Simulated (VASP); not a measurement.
# LiBr (Fm-3m) in VASP: further runs, part 2 of 2

VASP 6.6.1. Earlier steps stand in the parts before.

**4. Single point, PBEsol**

This run uses another cell than the first one, of 19.82 Å³/atom.

INCAR

```
PREC = Accurate
ENCUT = 750
EDIFF = 1E-6
ISMEAR = 0
SIGMA = 0.05
LREAL = False
LASPH = True
NELM = 120
ALGO = Normal
ISIF = 2
LWAVE = False
LCHARG = False
GGA = PS
NBANDS = 12
GGA_COMPAT = False
```

KPOINTS

```
regular mesh
0
Gamma
  8 8 8
```

POSCAR

```
LiBr
1.0
    0.0000000000      2.7061308389      2.7061308389
    2.7061308389      0.0000000000      2.7061308389
    2.7061308389      2.7061308389      0.0000000000
Li Br
1 1
Direct
    0.0000000000      0.0000000000      0.0000000000
    0.5000000000      0.5000000000      0.5000000000
```

Potentials or basis: VASP PAW PBE potentials, release 64 (Li_sv, Br).

Started as:

```console
cat potpaw_PBE.64/Li_sv/POTCAR potpaw_PBE.64/Br/POTCAR > POTCAR
mpirun -np 1 vasp_std > vasp.out
```

OUTCAR:

```text
PREC = Accurate
   ENCUT = 750
   EDIFF = 1E-6
   ISMEAR = 0
   LREAL = False
   LASPH = True
   NELM = 120
   ISIF = 2
   GGA = PS

 ion  position               nearest neighbor table
   1  0.000  0.000  0.000-
   2  0.500  0.500  0.500-

  LATTYP: Found a face centered cubic cell.
 ALAT       =     5.4122616778

  Lattice vectors:

 A1 = (   0.0000000000,   2.7061308389,   2.7061308389)
 A2 = (   2.7061308389,   0.0000000000,   2.7061308389)
 A3 = (   2.7061308389,   2.7061308389,   0.0000000000)

Analysis of symmetry for initial positions (statically):
=====================================================================
 Subroutine PRICEL returns:
 Original cell was already a primitive cell.

 Routine SETGRP: Setting up the symmetry group for a
 face centered cubic supercell.

 Subroutine GETGRP returns: Found 48 space group operations
 (whereof 48 operations were pure point group operations)
 out of a pool of 48 trial point group operations.

The static configuration has the point symmetry O_h .

Analysis of symmetry for dynamics (positions and initial velocities):
=====================================================================
 Subroutine PRICEL returns:
 Original cell was already a primitive cell.

 Routine SETGRP: Setting up the symmetry group for a
 face centered cubic supercell.

 Subroutine GETGRP returns: Found 48 space group operations
 (whereof 48 operations were pure point group operations)
 out of a pool of 48 trial point group operations.

The dynamic configuration has the point symmetry O_h .

 Subroutine INISYM returns: Found 48 space group operations
 (whereof 48 operations are pure point group operations),
 and found     1 'primitive' translations

----------------------------------------------------------------------------------------

                                     Primitive cell

  volume of cell :      39.6348

  direct lattice vectors                    reciprocal lattice vectors
     0.000000000  2.706130839  2.706130839    -0.184765641  0.184765641  0.184765641
[... 117 lines left out ...]
 non-spin polarized calculation
 Gauss-broadening in eV      SIGMA  =   0.05
  energy-cutoff  :      750.00
  volume of cell :       39.63
 maximum number of plane-waves:      1868
 NGX is ok and might be reduce to    36
   NGX = 17   NGY = 17   NGZ = 17

 number of electron      10.0000001 magnetization

 Free energy of the ion-electron system (eV)
  ---------------------------------------------------
  ext. energy  EPLUGINS =         0.00000000
  ---------------------------------------------------
  free energy    TOTEN  =        -6.93525708 eV

  energy without entropy =       -6.93525708  energy(sigma->0) =       -6.93525708

 E-fermi :   0.8100     XC(G=0):  -8.7907

 val. band max:        0.5856535708   @ k =   0.0000   0.0000   0.0000
 cond. band min:       5.5697141260   @ k =   0.0000   0.0000   0.0000
 fundamental gap:      4.9840605553
 Fermi energy:         0.8100236787

 k-point     1 :       0.0000    0.0000    0.0000
  band No.  band energies     occupation
      1     -43.0181      2.00000
      2     -13.0465      2.00000
      3       0.5857      2.00000
      4       0.5857      2.00000
      5       0.5857      2.00000
      6       5.5697      0.00000
      7      11.0090      0.00000
      8      11.0090      0.00000
      9      11.0090      0.00000
     10      12.9634      0.00000
     11      12.9634      0.00000
     12      12.9634      0.00000
[... 331 lines left out ...]
 k-point    24 :      -0.3750    0.2500    0.1250
  band No.  band energies     occupation
      1     -43.0163      2.00000
      2     -12.4019      2.00000
      3      -2.2590      2.00000
      4      -0.9061      2.00000
      5      -0.0897      2.00000
      6       7.5778      0.00000
      7       8.4496      0.00000
      8       9.8275      0.00000
      9      11.4365      0.00000
     10      14.2313      0.00000
     11      14.7396      0.00000
     12      17.4233      0.00000

 [... further k-points ...]

------------------------ aborting loop because EDIFF is reached ----------------------------------------

  FORCE on cell =-STRESS in cart. coord.  units (eV):
  Direction    XX          YY          ZZ          XY          YZ          ZX
  --------------------------------------------------------------------------------------
  -------------------------------------------------------------------------------------
  Total       -0.0099861     -0.0099861     -0.0099861      0.0000000      0.0000000     -0.0000000
  in kB       -0.4036723     -0.4036723     -0.4036723      0.0000000      0.0000000     -0.0000000
  external PRESSURE =      -0.4036723 kB  Pullay stress =       0.0000000 kB

 VOLUME and BASIS-vectors are now :
 -----------------------------------------------------------------------------
  energy-cutoff  :      750.00
  volume of cell :       39.63
      direct lattice vectors                 reciprocal lattice vectors
     0.000000000  2.706130839  2.706130839    -0.184765641  0.184765641  0.184765641
     2.706130839  0.000000000  2.706130839     0.184765641 -0.184765641  0.184765641
     2.706130839  2.706130839  0.000000000     0.184765641  0.184765641 -0.184765641

 POSITION                                       TOTAL-FORCE (eV/Angst)
 -----------------------------------------------------------------------------------
      0.00000      0.00000      0.00000        -0.000000     -0.000000     -0.000000
      2.70613      2.70613      2.70613         0.000000      0.000000      0.000000
 -----------------------------------------------------------------------------------
    total drift:                                0.000000      0.000000      0.000000

  FREE ENERGIE OF THE ION-ELECTRON SYSTEM (eV)
  ---------------------------------------------------
  free  energy   TOTEN  =        -6.9352570820 eV

  energy  without entropy=       -6.9352570820  energy(sigma->0) =       -6.93525708
```

OSZICAR:

```text
N       E                     dE             d eps       ncg     rms          rms(c)
DAV:   1     0.501546856704E+02    0.50155E+02   -0.49778E+03   696   0.984E+02
DAV:   2    -0.352837180353E+01   -0.53683E+02   -0.51129E+02   884   0.154E+02
DAV:   3    -0.684081261488E+01   -0.33124E+01   -0.33023E+01   940   0.397E+01
DAV:   4    -0.696579937402E+01   -0.12499E+00   -0.12490E+00   944   0.705E+00
DAV:   5    -0.696683692800E+01   -0.10376E-02   -0.10375E-02   900   0.677E-01    0.205E+00
DAV:   6    -0.693651866562E+01    0.30318E-01   -0.47488E-02   904   0.999E-01    0.123E+00
DAV:   7    -0.693437672451E+01    0.21419E-02   -0.28262E-02  1016   0.866E-01    0.387E-01
DAV:   8    -0.693524880333E+01   -0.87208E-03   -0.23125E-03   832   0.316E-01    0.477E-02
DAV:   9    -0.693524512850E+01    0.36748E-05   -0.67589E-05   824   0.606E-02    0.168E-02
DAV:  10    -0.693525649832E+01   -0.11370E-04   -0.16112E-05   836   0.289E-02    0.531E-03
DAV:  11    -0.693525708203E+01   -0.58371E-06   -0.15074E-06   716   0.783E-03
   1 F= -.69352571E+01 E0= -.69352571E+01  d E =-.688936E-12
```

stdout:

```text
POSCAR found type information on POSCAR LiBr
 POSCAR found :  2 types and       2 ions
 scaLAPACK will be used
 -----------------------------------------------------------------------------
|                                                                             |
|                                                                             |
|     You enforced a specific xc type in the INCAR file but a different       |
|     I HOPE YOU KNOW WHAT YOU ARE DOING!                                     |
|                                                                             |
 -----------------------------------------------------------------------------

 LDA part: xc-table for (Slater+PW92), standard interpolation
 POSCAR, INCAR and KPOINTS ok, starting setup
 FFT: planning ... GRIDC
 FFT: planning ... GRID_SOFT
 FFT: planning ... GRID
 WAVECAR not read
 entering main loop
```

Run time: 11 s. Hardware: 1 thread of Intel Xeon Platinum 8488C (Sapphire Rapids), shared host; peak memory 0.21 GiB.

What came out:

```
Free energy            : -6.9353 eV
Pressure               : 0.0 GPa
Band gap on the k mesh : 4.98 eV
```

Caveat: the PAW data sets were made with another functional, which shifts forces and pressure a little.

**5. Single point, PBEsol (20.61 Å³/atom)**

This run uses another cell than the first one, of 20.61 Å³/atom.

INCAR

```
PREC     = Accurate       # precision mode
ENCUT    = 750            # plane-wave cutoff, eV
EDIFF    = 1E-6           # SCF threshold, eV
ISMEAR   = 0              # smearing method
SIGMA    = 0.05           # smearing width, eV
LREAL    = F              # projectors in reciprocal space
LASPH    = T              # aspherical terms in the spheres
NELM     = 120            # most SCF steps
ALGO     = Normal         # electronic algorithm
ISIF     = 2              # what is computed and relaxed
LWAVE    = F              # write WAVECAR
LCHARG   = F              # write CHGCAR
GGA      = PS             # functional
NBANDS   = 12             # bands
GGA_COMPAT= F
```

KPOINTS

```
Automatic mesh
0
Gamma
  8 8 8
```

POSCAR

```
LiBr
1.0
    0.0000000000      2.7417382899      2.7417382899
    2.7417382899      0.0000000000      2.7417382899
    2.7417382899      2.7417382899      0.0000000000
Li Br
1 1
Direct
    0.0000000000      0.0000000000      0.0000000000
    0.5000000000      0.5000000000      0.5000000000
```

Started as:

```console
cat potpaw_PBE.64/Li_sv/POTCAR potpaw_PBE.64/Br/POTCAR > POTCAR
mpirun -np 1 vasp_std > vasp.out
```

Run time: 10 s. Hardware: 1 thread of Intel Xeon Platinum 8488C (Sapphire Rapids), shared host; peak memory 0.21 GiB.

The run converged. Its results:

```yaml
Free_energy: -6.9299 eV
Pressure: -1.1 GPa
Band_gap_on_the_k_mesh: 4.81 eV
```

Levels at points of the mesh, in eV from the valence-band top:
| k point | band 3 | band 4 | band 5 | band 6 | band 7 | band 8 |
| --- | --- | --- | --- | --- | --- | --- |
| (0.00, 0.00, 0.00) | 0.00 | 0.00 | 0.00 | 4.81 | 10.39 | 10.39 |
| (0.50, 0.00, 0.00) | -2.97 | -0.27 | -0.27 | 5.46 | 8.03 | 8.03 |
| (0.50, 0.50, 0.00) | -2.98 | -1.17 | -1.17 | 6.17 | 6.93 | 11.57 |

Caveat: the PAW data sets were made with another functional, which shifts forces and pressure a little.

**6. Single point, PBEsol (21.40 Å³/atom)**

This run uses another cell than the first one, of 21.40 Å³/atom.

INCAR

```
SYSTEM = LiBr
PREC = Accurate
ENCUT = 750
EDIFF = 1E-6
ISMEAR = 0
SIGMA = 0.05
LREAL = .FALSE.
LASPH = .TRUE.
NELM = 120
ALGO = Normal
ISIF = 2
LWAVE = .FALSE.
LCHARG = .FALSE.
GGA = PS
NBANDS = 12
GGA_COMPAT = .FALSE.
```

KPOINTS

```
Automatic mesh
0
G
  8 8 8
  0 0 0
```

POSCAR

```
LiBr
1.0
    0.0000000000      2.7764608276      2.7764608276
    2.7764608276      0.0000000000      2.7764608276
    2.7764608276      2.7764608276      0.0000000000
Li Br
1 1
Direct
    0.0000000000      0.0000000000      0.0000000000
    0.5000000000      0.5000000000      0.5000000000
```

Potentials or basis: VASP PAW PBE potentials, release 64 (Li_sv, Br).

Started as:

```console
cat potpaw_PBE.64/Li_sv/POTCAR potpaw_PBE.64/Br/POTCAR > POTCAR
mpirun -np 1 vasp_std > vasp.out
```

OUTCAR:

```text
SYSTEM = LiBr
   PREC = Accurate
   ENCUT = 750
   EDIFF = 1E-6
   ISMEAR = 0
   LREAL = .FALSE.
   LASPH = .TRUE.
   NELM = 120
   ISIF = 2
   GGA = PS

 ion  position               nearest neighbor table
   1  0.000  0.000  0.000-
   2  0.500  0.500  0.500-

  LATTYP: Found a face centered cubic cell.
 ALAT       =     5.5529216552

  Lattice vectors:

 A1 = (   0.0000000000,   2.7764608276,   2.7764608276)
[... 545 lines left out ...]

 [... further k-points ...]

------------------------ aborting loop because EDIFF is reached ----------------------------------------

  FORCE on cell =-STRESS in cart. coord.  units (eV):
  Direction    XX          YY          ZZ          XY          YZ          ZX
  --------------------------------------------------------------------------------------
  -------------------------------------------------------------------------------------
  Total       -0.5094568     -0.5094568     -0.5094568      0.0000000     -0.0000000      0.0000000
  in kB      -19.0683571    -19.0683571    -19.0683571      0.0000000     -0.0000000      0.0000000
  external PRESSURE =     -19.0683571 kB  Pullay stress =       0.0000000 kB

 VOLUME and BASIS-vectors are now :
 -----------------------------------------------------------------------------
  energy-cutoff  :      750.00
  volume of cell :       42.81
      direct lattice vectors                 reciprocal lattice vectors
     0.000000000  2.776460828  2.776460828    -0.180085379  0.180085379  0.180085379
     2.776460828  0.000000000  2.776460828     0.180085379 -0.180085379  0.180085379
     2.776460828  2.776460828  0.000000000     0.180085379  0.180085379 -0.180085379

 POSITION                                       TOTAL-FORCE (eV/Angst)
 -----------------------------------------------------------------------------------
      0.00000      0.00000      0.00000         0.000000      0.000000      0.000000
      2.77646      2.77646      2.77646        -0.000000     -0.000000     -0.000000
 -----------------------------------------------------------------------------------
    total drift:                                0.000000      0.000000      0.000000

  FREE ENERGIE OF THE ION-ELECTRON SYSTEM (eV)
  ---------------------------------------------------
  free  energy   TOTEN  =        -6.9152647137 eV

  energy  without entropy=       -6.9152647137  energy(sigma->0) =       -6.91526471
```

OSZICAR:

```text
N       E                     dE             d eps       ncg     rms          rms(c)
DAV:   1     0.486501975845E+02    0.48650E+02   -0.46942E+03   696   0.974E+02
DAV:   2    -0.365470851401E+01   -0.52305E+02   -0.49834E+02   904   0.152E+02
DAV:   3    -0.686757004381E+01   -0.32129E+01   -0.32036E+01   916   0.388E+01
DAV:   4    -0.695110180502E+01   -0.83532E-01   -0.83498E-01   976   0.609E+00
DAV:   5    -0.695194749476E+01   -0.84569E-03   -0.84567E-03   888   0.589E-01    0.196E+00
DAV:   6    -0.691642850504E+01    0.35519E-01   -0.59349E-02   880   0.108E+00    0.116E+00
DAV:   7    -0.691410196396E+01    0.23265E-02   -0.32297E-02  1008   0.902E-01    0.393E-01
DAV:   8    -0.691525318360E+01   -0.11512E-02   -0.28014E-03   848   0.347E-01    0.536E-02
DAV:   9    -0.691524919243E+01    0.39912E-05   -0.98140E-05   852   0.712E-02    0.210E-02
DAV:  10    -0.691526394654E+01   -0.14754E-04   -0.22788E-05   824   0.337E-02    0.750E-03
DAV:  11    -0.691526471368E+01   -0.76714E-06   -0.22683E-06   860   0.928E-03
   1 F= -.69152647E+01 E0= -.69152647E+01  d E =-.341221E-17
```

Wall time 11 s (1 thread of Intel Xeon Platinum 8488C (Sapphire Rapids), shared host); peak memory 0.2 GiB.

What came out:

| Property | Result |
| --- | --- |
| Free energy | -6.9153 eV |
| Pressure | -1.9 GPa |
| Band gap on the k mesh | 4.65 eV |

Caveat: the PAW data sets were made with another functional, which shifts forces and pressure a little.

**7. Summary**

| cell | gap on the mesh (eV) | pressure (GPa) |
| --- | --- | --- |
| a = 3.722 Å, angles 60.0°, 2 atoms | 5.40 | 2.8 |
| a = 3.775 Å, angles 60.0°, 2 atoms | 5.18 | 1.2 |
| a = 3.827 Å, angles 60.0°, 2 atoms | 4.98 | 0.0 |
| a = 3.877 Å, angles 60.0°, 2 atoms | 4.81 | -1.1 |
| a = 3.927 Å, angles 60.0°, 2 atoms | 4.65 | -1.9 |

Alike in all rows: task single point; level PBEsol; potentials or basis VASP PAW PBE potentials, release 64 (Li_sv, Br); no spin polarisation; k mesh 8 × 8 × 8; cutoff (eV) 750; smearing gaussian 0.05 eV.

Caveats: the PAW data sets were made with another functional, which shifts forces and pressure a little.

Total energies depend on the potentials used, so only differences within one code and one set of settings carry meaning.
